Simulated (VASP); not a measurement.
HfH3F:

```
CELL_PARAMETERS angstrom
-1.92500 1.92500 3.60000
1.92500 -1.92500 3.60000
1.92500 1.92500 -3.60000
ATOMIC_POSITIONS crystal
Hf 0.00000 0.00000 0.00000
H 0.74000 0.74000 0.00000
H 0.50000 0.00000 0.50000
H 0.00000 0.50000 0.50000
F 0.27000 0.27000 0.00000
```

```yaml
Program: VASP 6.6.1
Task: relaxation of cell and atoms
Functional: PBE
Potentials_or_basis: VASP PAW PBE potentials, release 64 (Hf_pv, H, F)
Cutoff: 600 eV
k_mesh: 4 × 4 × 4
Occupations: gaussian, width 0.15 eV
Spin: no spin polarisation
```

At the start: pressure 4.1 GPa; volume 10.67 Å³/atom.

Q: How do energy, volume and symmetry change on relaxing?

A: Over 17 steps the energy falls by 17.2 meV/atom and the volume is 11.03 Å³/atom (+3.3 %); space group I4mm (No. 107, to 0.1 Å) before and after.

The path:
```csv
step,energy change (eV),largest force (eV/Å),pressure (GPa),volume (Å³)
1,0.0000,0.7599,4.13,53.36
2,-0.0486,0.5585,-0.85,55.51
3,-0.0493,0.5576,-0.37,55.28
4,-0.0583,0.4526,0.53,55.70
5,-0.0609,0.1609,0.20,55.57
6,-0.0639,0.1287,-0.09,55.73
7,-0.0696,0.1506,-0.98,56.21
8,-0.0641,0.2444,-2.69,57.17
9,-0.0705,0.1758,-1.40,56.45
10,-0.0723,0.1593,-1.27,56.37
11,-0.0767,0.1144,-0.89,56.15
12,-0.0792,0.3708,-0.10,55.70
13,-0.0808,0.3239,-0.13,55.62
14,-0.0840,0.1891,-0.21,55.37
15,-0.0839,0.0826,-0.36,54.88
16,-0.0851,0.0841,-0.28,55.13
17,-0.0859,0.0468,-0.34,55.14
```

Final structure:
```
CELL_PARAMETERS angstrom
-1.94377 1.94377 3.64834
1.94377 -1.94377 3.64834
1.94377 1.94377 -3.64834
ATOMIC_POSITIONS crystal
Hf 0.01956 0.01956 0.00000
H 0.74292 0.74292 0.00000
H 0.48305 0.98305 0.50000
H 0.98305 0.48305 0.50000
F 0.28141 0.28141 0.00000
```

Caveat: the k points lie up to 0.46 Å⁻¹ apart in the final cell; the relaxation stopped at a loose force limit of 0.08 eV/Å, so its end isn't a converged minimum.

Time and hardware: the PBE cell relaxation behind this (5 atoms in its input) took 2.9 min (wall time) on one MPI rank of Intel Xeon 8481C. The command was `mpirun -np 1 vasp_std > vasp.out`. The host was shared, so the time is rough.
